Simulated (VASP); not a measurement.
Wanted: the native input for a VASP 6.6.1 run.

* Task: single point
* Functional: PBE
* Potentials or basis: VASP PAW PBE potentials, release 64 (Ti_sv, Co_sv)
* Cutoff: 600 eV
* k mesh: 12 × 12 × 16
* Occupations: gaussian, width 0.1 eV
* Spin: no spin polarisation
* Dipole correction: no
* Second run: valence_matched
* Further INCAR settings: ALGO = Normal; EDIFF = 1e-06; NBANDS = 30

The structure of TiCo2 lies in POSCAR:

```
TiCo2
1.0
    3.9349253187      0.0000000000      0.0000000000
   -1.9674626593      3.4077452880      0.0000000000
    0.0000000000      0.0000000000      2.8015197662
Ti Co
1 2
Direct
    0.0000000000      0.0000000000      0.0000000000
    0.3333333333      0.6666666667      0.5000000000
    0.6666666667      0.3333333333      0.5000000000
```

These files were run (other wordings do the same):

INCAR

```
SYSTEM = TiCo2
ALGO     = Normal         ! electronic algorithm
EDIFF    = 1E-6           ! SCF threshold, eV
ENCUT    = 600            ! plane-wave cutoff, eV
GGA      = PE             ! functional
GGA_COMPAT= .False.      
ISIF     = 2              ! what is computed and relaxed
ISMEAR   = 0              ! smearing method
LASPH    = .True.         ! aspherical terms in the spheres
LCHARG   = .False.        ! write CHGCAR
LREAL    = .False.        ! projectors in reciprocal space
LWAVE    = .False.        ! write WAVECAR
NBANDS   = 30             ! bands
NELM     = 120            ! most SCF steps
PREC     = Accurate       ! precision mode
SIGMA    = 0.1            ! smearing width, eV
```

KPOINTS

```
k-points
0
Gamma
  12 12 16
  0 0 0
```

Potentials or basis: VASP PAW PBE potentials, release 64 (Ti_sv, Co_sv).

Run with:

```sh
$ cat potpaw_PBE.64/Ti_sv/POTCAR potpaw_PBE.64/Co_sv/POTCAR > POTCAR
$ mpirun -np 1 vasp_std > vasp.out
```

Results of the run:

- Pressure: -2.2 GPa
- Band gap on the k mesh: zero (band 23 reaches 11.26 eV, above the bottom of band 24 at 10.54 eV)

Wall time 2.2 min on 1 thread of Intel(R) Xeon(R) 6975P-C (Granite Rapids) (shared host), peak memory 0.32 GiB.
